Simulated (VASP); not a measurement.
Here is a VASP 6.6.1 calculation.

File INCAR:

```
PREC = Accurate
ENCUT = 600
EDIFF = 1E-7
ISMEAR = 0
SIGMA = 0.2
LREAL = F
LASPH = T
NELM = 200
ALGO = Normal
ISIF = 3
LWAVE = F
LCHARG = F
ISPIN = 2
MAGMOM = 0 0 0 1 0 0 0
LORBIT = 11
LMAXMIX = 4
GGA = PE
IBRION = 2
NSW = 36
EDIFFG = -0.08
GGA_COMPAT = F
NELMIN = 4
```

KPOINTS

```
Automatic mesh
0
Gamma
  3 3 4
```

POSCAR

```
Hf3TiN3
1.0
    6.1757774100      0.0000000000      0.0000000000
   -3.0878887000      5.3483801200      0.0000000000
    0.0000000000      0.0000000000      3.8208506300
Hf Ti N
3 1 3
Direct
    0.5000000000      0.0000000000      0.5000000000
    0.0000000000      0.5000000000      0.5000000000
    0.5000000000      0.5000000000      0.5000000000
    0.0000000000      0.0000000000      0.5000000000
    0.5000000000      0.0000000000      0.0000000000
    0.0000000000      0.5000000000      0.0000000000
    0.5000000000      0.5000000000      0.0000000000
```

Potentials or basis: VASP PAW PBE potentials, release 64 (Hf_pv, Ti_sv, N).

Launch:

```bash
$ cat potpaw_PBE.64/Hf_pv/POTCAR potpaw_PBE.64/Ti_sv/POTCAR potpaw_PBE.64/N/POTCAR > POTCAR
$ mpirun -np 1 vasp_std > vasp.out
```

What does it give for the relaxed volume?

20.31 Å³/atom.

Predict the net moment.

0.00 μB per cell.

What does it give for the space group after relaxing (to 0.1 Å)?

P6/mmm (No. 191).

Final structure:
```
Hf Ti N
1.0
     6.39154    0.00000    0.00000
    -3.19577    5.53524    0.00000
     0.00000    0.00000    4.01837
Hf Ti N
3 1 3
Direct
  0.50000 0.00000 0.50000
  0.00000 0.50000 0.50000
  0.50000 0.50000 0.50000
  0.00000 0.00000 0.50000
  0.50000 0.00000 0.00000
  0.00000 0.50000 0.00000
  0.50000 0.50000 0.00000
```

Caveat: the k points lie up to 0.39 Å⁻¹ apart in the final cell.

The PBE cell relaxation behind this (7 atoms in its input) took 26 min on one MPI rank of virtual AMD Turin. The host was shared with other jobs, which can slow a run.
